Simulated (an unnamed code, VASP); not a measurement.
**MnO in VASP and in the unnamed code**

```
Mn O
1.0
     0.00000    2.27431    2.27431
     2.27431    0.00000    2.27431
     2.27431    2.27431    0.00000
Mn O
1 1
Direct
  0.00000 0.00000 0.00000
  0.50000 0.50000 0.50000
```

Alike in both runs: task single point; functional RPBE; dispersion D4; k mesh 10 × 10 × 10; occupations gaussian, width 0.05 eV; collinear spin; Hubbard terms Mn d U = 3.9 eV.

```csv
,VASP,unnamed code
version,VASP 6.6.1,unnamed code
potentials or method,"VASP PAW PBE potentials, release 64 (Mn_sv, O)","scalar-relativistic, plane waves, PAW"
plane-wave cutoff (eV),700,420
valence electrons in the cell,21,21
```

The unnamed code gave:

* gap on the k mesh at the Fermi level (eV): 0.03
* least direct gap on the mesh (eV): 1.52
* pressure (GPa): -2.8
* net moment per atom (μB): 2.50
* size of the moment on the site where the two differ most (μB): 4.34

Task: Estimate VASP's values.

Result: gap on the k mesh at the Fermi level (eV): 0.11; least direct gap on the mesh (eV): 2.26; pressure (GPa): -5.3; net moment per atom (μB): 2.50; size of the moment on the site where the two differ most (μB): 4.52.

VASP's potentials were made for PBE, not for RPBE. Site moments also hang on the region over which each program counts them. The programs project onto different local orbitals, so the same U acts differently, and such runs can settle in different states. The unnamed code's warnings: filled band counts differ across k points, stability check not made.

Time and hardware:

- unnamed code: 0.96 s of wall time on 4 threads of an Intel Xeon 6975P-C (Granite Rapids), started by `dft run input.yaml --threads 4 --pin off --max-ram 8192MiB --backend cpu --events-out ev --progress --plain --runs-dir out`.

Each run was timed once on a shared host, so it is rough. A run may also have computed things that aren't shown. The unnamed code was a development build. These times show the scale of the cost.
